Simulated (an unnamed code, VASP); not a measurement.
TeO4 in VASP and in the unnamed code

```
Te O
1.0
     4.44525    0.00000    0.00000
     0.00000    4.44525    0.00000
     0.00000    0.00000    3.90942
Te O
1 4
Direct
  0.00000 0.00000 0.01230
  0.26717 0.26717 0.73224
  0.73283 0.73283 0.73224
  0.73283 0.26717 0.73224
  0.26717 0.73283 0.73224
```

Alike in both runs: functional PBE; k mesh 4 × 4 × 3; occupations gaussian, width 0.2 eV; no spin polarisation.

The unnamed code relaxed the structure, and its values are those at the end. VASP's run is a single point on that final structure, the one shown.

|  | VASP | unnamed code |
| --- | --- | --- |
| version | VASP 6.6.1 | unnamed code |
| potentials or method | VASP PAW PBE potentials, release 64 (Te, O) | scalar-relativistic, plane waves, PAW |
| plane-wave cutoff (eV) | 600 | 420 |
| valence electrons in the cell | 30 | 40 |

The unnamed code gave:

```
gap on the k mesh at the Fermi level (eV) : none
pressure (GPa)                            : 0.4
rms of the force components (eV/Å)        : 0.015
```

Q: Which values does VASP return?

A: gap on the k mesh at the Fermi level (eV): none; pressure (GPa): 0.0; rms of the force components (eV/Å): 0.024.

A gap of «none» marks a metal or a gap that the smearing closes. With one functional, cell and mesh, what is left measures potentials, basis and numerics. VASP's potentials hold 30 valence electrons a cell and the unnamed code's 40, so a difference there can come from the potentials and not from the codes.

The k mesh is coarse, so the values compare programs but aren't converged. Neither program's run includes spin-orbit coupling.

Run times:

- unnamed code: 28 s of wall time on 1 thread of an AMD EPYC 7R43 (Zen 3), started by `dft run input.yaml --threads 1 --pin off --max-ram 2560MiB --backend cpu --events-out ev --progress --plain --runs-dir out`.

Each run was timed once on a shared host, so it is rough. The unnamed code's time covers its whole relaxation, of 10 steps. The unnamed code was a development build.
